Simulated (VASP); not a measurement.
Crystal: Ti.

```
Ti
1.0
    -1.64100    1.64100    1.64100
     1.64100   -1.64100    1.64100
     1.64100    1.64100   -1.64100
Ti
1
Direct
  0.00000 0.00000 0.00000
```

This isn't the form of Ti at room conditions, which is hcp.

| Quantity | Value |
| --- | --- |
| Program | VASP 6.6.1 |
| Task | relaxation of cell and atoms |
| Functional | PBEsol |
| Potentials or basis | VASP PAW PBE potentials, release 64 (Ti_sv) |
| Cutoff | 500 eV |
| k mesh | 9 × 9 × 9 |
| Occupations | methfessel-paxton, width 0.05 eV |
| Spin | no spin polarisation |

At the start: pressure -6.8 GPa; volume 17.68 Å³/atom.

Where does the relaxation end?

Over 3 steps the energy falls by 24.5 meV/atom and the volume is 16.55 Å³/atom (-6.4 %); space group Im-3m (No. 229, to 0.1 Å) before and after.

The path:
```
step  energy change (eV)  largest force (eV/Å)  pressure (GPa)  volume (Å³)
   1              0.0000                0.0000           -6.78        17.68
   2             -0.0136                0.0000            4.90        15.83
   3             -0.0245                0.0000            0.02        16.55
```

Final structure:
```
Ti
1.0
    -1.60546    1.60546    1.60546
     1.60546   -1.60546    1.60546
     1.60546    1.60546   -1.60546
Ti
1
Direct
  0.00000 0.00000 0.00000
```

Caveat: the PAW data sets were made with another functional, which shifts forces and pressure a little.

The PBEsol cell relaxation behind this took 17 s of wall time on one MPI rank of Intel Xeon 8481C. Launch command: `mpirun -np 1 vasp_std > vasp.out`. The host was shared with other jobs.
